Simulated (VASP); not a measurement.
# Rh (Fm-3m) in VASP: single point with PBE+D3(BJ)

Aim: the single point of Rh with PBE+D3(BJ).

Program: VASP 6.6.1. These are calculated values, not measurements. Logs are shortened: lines on timing, memory, paths and dates and some standing lists are left out, and cuts for length are marked.

**1. The cell of the first run**

It takes space group Fm-3m (No. 225, cubic). Conventional cell: a = 3.806 Å, b = 3.806 Å, c = 3.806 Å, α = 90.00°, β = 90.00°, γ = 90.00°. Within 3.5 Å of Rh (site symmetry m-3m) lie 12 Rh at 2.69 Å.

**2. Single point, PBE+D3(BJ)**

Contents of INCAR:

```
  ALGO = Normal
  EDIFF = 1E-6
  ENCUT = 500
  GGA = PE
  GGA_COMPAT = F
  ISIF = 2
  ISMEAR = 0
  IVDW = 12
  LASPH = T
  LCHARG = F
  LREAL = F
  LWAVE = F
  NBANDS = 14
  NELM = 120
  PREC = Accurate
  SIGMA = 0.1
```

Contents of KPOINTS:

```
k-points
0
Gamma
  8 8 8
```

Contents of POSCAR:

```
Rh
1.0
    0.0000000000      1.9029860865      1.9029860865
    1.9029860865      0.0000000000      1.9029860865
    1.9029860865      1.9029860865      0.0000000000
Rh
1
Direct
    0.0000000000      0.0000000000      0.0000000000
```

Potentials or basis: VASP PAW PBE potentials, release 64 (Rh_pv).

Launch:

```console
cat potpaw_PBE.64/Rh_pv/POTCAR > POTCAR
mpirun -np 1 vasp_std > vasp.out
```

OUTCAR:

```text
EDIFF = 1E-6
   ENCUT = 500
   GGA = PE
   ISIF = 2
   ISMEAR = 0
   IVDW = 12
   LASPH = T
   LREAL = F
   NELM = 120
   PREC = Accurate
 IVDW          = 12

 ion  position               nearest neighbor table
   1  0.000  0.000  0.000-

  LATTYP: Found a face centered cubic cell.
 ALAT       =     3.8059721730

  Lattice vectors:

 A1 = (   0.0000000000,   1.9029860865,   1.9029860865)
 A2 = (   1.9029860865,   0.0000000000,   1.9029860865)
 A3 = (   1.9029860865,   1.9029860865,   0.0000000000)

Analysis of symmetry for initial positions (statically):
=====================================================================
 Subroutine PRICEL returns:
 Original cell was already a primitive cell.

 Routine SETGRP: Setting up the symmetry group for a
 face centered cubic supercell.

 Subroutine GETGRP returns: Found 48 space group operations
 (whereof 48 operations were pure point group operations)
 out of a pool of 48 trial point group operations.

The static configuration has the point symmetry O_h .

Analysis of symmetry for dynamics (positions and initial velocities):
=====================================================================
 Subroutine PRICEL returns:
 Original cell was already a primitive cell.

 Routine SETGRP: Setting up the symmetry group for a
 face centered cubic supercell.

 Subroutine GETGRP returns: Found 48 space group operations
 (whereof 48 operations were pure point group operations)
 out of a pool of 48 trial point group operations.

The dynamic configuration has the point symmetry O_h .

 Subroutine INISYM returns: Found 48 space group operations
 (whereof 48 operations are pure point group operations),
 and found     1 'primitive' translations

----------------------------------------------------------------------------------------

                                     Primitive cell

  volume of cell :      13.7828

  direct lattice vectors                    reciprocal lattice vectors
     0.000000000  1.902986086  1.902986086    -0.262744958  0.262744958  0.262744958
     1.902986086  0.000000000  1.902986086     0.262744958 -0.262744958  0.262744958
     1.902986086  1.902986086  0.000000000     0.262744958  0.262744958 -0.262744958

  length of vectors
     2.691228733  2.691228733  2.691228733     0.455087617  0.455087617  0.455087617

  position of ions in fractional coordinates (direct lattice)
     0.000000000  0.000000000  0.000000000

  ion indices of the primitive-cell ions
   primitive index   ion index
                 1           1

----------------------------------------------------------------------------------------

[... 82 lines left out ...]
   EMIN   =  10.00;   EMAX   =-10.00  energy-range for DOS
   EFERMI =   0.00;   METHOD = LEGACY
   ISMEAR =     0;   SIGMA  =   0.10  broadening in eV -4-tet -1-fermi 0-gaus
   EFERMI_NEDOS =   21; number of points for ismear=-14 and -15
   IALGO  =     38    algorithm
   IMIX   =      4    mixing-type and parameters
     AMIX     =   0.40;   BMIX     =  1.00
     AMIX_MAG =   1.60;   BMIX_MAG =  1.00
  volume/ion in A,a.u.               =      13.78        93.01
  Fermi-wavevector in a.u.,A,eV,Ry     =   1.683939  3.182183 38.581359  2.835650
  Thomas-Fermi vector in A             =   2.767050
   LORBIT       =      0    0 simple, 1 ext, 2 COOP (PROOUT), +10 PAW based schemes
   GGA     = PE    functional components
   LHFCALC =     F    Hartree Fock is set to
   AEXX    =    0.0000 exact exchange contribution
   IVDW    =    12    specifies the selected vdW correction
   LEPSILON=     F    determine dielectric tensor
   LRPA    =     F    only Hartree local field effects (RPA)
 non-spin polarized calculation
 Gauss-broadening in eV      SIGMA  =   0.10
  energy-cutoff  :      500.00
  volume of cell :       13.78
 maximum number of plane-waves:       363
   NGX =  9   NGY =  9   NGZ =  9

 number of electron      15.0000007 magnetization

 Free energy of the ion-electron system (eV)
  ---------------------------------------------------
  ext. energy  EPLUGINS =         0.00000000
  ---------------------------------------------------
  free energy    TOTEN  =        -7.22659753 eV

  energy without entropy =       -7.21689778  energy(sigma->0) =       -7.22174766

 E-fermi :  11.8924     XC(G=0): -14.0108

 val. band max:       11.8671547220   @ k =  -0.3750   0.2500   0.0000
 cond. band min:      11.9577710021   @ k =   0.3750   0.0000   0.0000
 fundamental gap:      0.0906162801
 Fermi energy:        11.8924453490

 k-point     1 :       0.0000    0.0000    0.0000
  band No.  band energies     occupation
      1     -34.4825      2.00000
      2     -34.4825      2.00000
      3     -34.4825      2.00000
      4       3.9184      2.00000
      5       8.8102      2.00000
      6       8.8102      2.00000
      7       8.8102      2.00000
      8      10.8977      2.00000
      9      10.8977      2.00000
     10      27.8466      0.00000
     11      32.4654      0.00000
     12      33.3062      0.00000
     13      33.3062      0.00000
     14      33.3062      0.00000
[... 377 lines left out ...]
      1     -35.1109      2.00000
      2     -34.7739      2.00000
      3     -34.6443      2.00000
      4       6.8901      2.00000
      5       7.7480      2.00000
      6       9.2252      2.00000
      7       9.8826      2.00000
      8      12.2570      0.00000
      9      17.2814      0.00000
     10      20.2915      0.00000
     11      27.9206      0.00000
     12      28.6777      0.00000
     13      32.4678      0.00000
     14      33.0333      0.00000

 [... further k-points ...]

------------------------ aborting loop because EDIFF is reached ----------------------------------------

 Edisp (eV)   -0.64565

 E8    (eV) :    -0.2898

  FORCE on cell =-STRESS in cart. coord.  units (eV):
  Direction    XX          YY          ZZ          XY          YZ          ZX
  --------------------------------------------------------------------------------------
  -------------------------------------------------------------------------------------
  Total      -0.15360    -0.15360    -0.15360     0.00000     0.00000     0.00000
  in kB     -17.85574   -17.85574   -17.85574     0.00000     0.00000     0.00000
  external pressure =      -17.86 kB  Pullay stress =        0.00 kB

 VOLUME and BASIS-vectors are now :
 -----------------------------------------------------------------------------
  energy-cutoff  :      500.00
  volume of cell :       13.78
      direct lattice vectors                 reciprocal lattice vectors
     0.000000000  1.902986086  1.902986086    -0.262744958  0.262744958  0.262744958
     1.902986086  0.000000000  1.902986086     0.262744958 -0.262744958  0.262744958
     1.902986086  1.902986086  0.000000000     0.262744958  0.262744958 -0.262744958

 POSITION                                       TOTAL-FORCE (eV/Angst)
 -----------------------------------------------------------------------------------
      0.00000      0.00000      0.00000         0.000000      0.000000      0.000000
 -----------------------------------------------------------------------------------
    total drift:                                0.000000      0.000000      0.000000

  FREE ENERGIE OF THE ION-ELECTRON SYSTEM (eV)
  ---------------------------------------------------
  free  energy   TOTEN  =        -7.8722461116 eV

  energy  without entropy=       -7.8625463686  energy(sigma->0) =       -7.86739624
```

OSZICAR:

```text
N       E                     dE             d eps       ncg     rms          rms(c)
DAV:   1     0.114997120694E+03    0.11500E+03   -0.86979E+03   812   0.111E+03
DAV:   2    -0.614048350950E+01   -0.12114E+03   -0.11606E+03   890   0.331E+02
DAV:   3    -0.770139207137E+01   -0.15609E+01   -0.15578E+01   986   0.413E+01
DAV:   4    -0.770717592129E+01   -0.57838E-02   -0.57838E-02   914   0.258E+00
DAV:   5    -0.770722769743E+01   -0.51776E-04   -0.51775E-04   974   0.214E-01    0.102E+01
DAV:   6    -0.724311615814E+01    0.46411E+00   -0.90826E-01   848   0.124E+01    0.362E+00
DAV:   7    -0.722990883569E+01    0.13207E-01   -0.11908E-02   938   0.130E+00    0.178E+00
DAV:   8    -0.722665047078E+01    0.32584E-02   -0.20441E-03   848   0.613E-01    0.142E-01
DAV:   9    -0.722659651357E+01    0.53957E-04   -0.37950E-05   896   0.801E-02    0.107E-02
DAV:  10    -0.722659767847E+01   -0.11649E-05   -0.23458E-06   882   0.178E-02    0.200E-03
DAV:  11    -0.722659752749E+01    0.15098E-06   -0.38374E-08   406   0.247E-03
   1 F= -.78722461E+01 E0= -.78673962E+01  d E =-.969974E-02
```

Run time: 11 s. Hardware: 1 thread of Intel Xeon 8481C, shared host; peak memory 0.13 GiB.

What came out:

```
Free energy                : -7.8722 eV
Pressure                   : -1.8 GPa
Band gap on the k mesh     : zero (an odd number of electrons rules out a gap without spin polarisation)
Dispersion energy per atom : -0.646 eV
```

The gap in the log of VASP goes by the Fermi energy; the results here count the filled bands.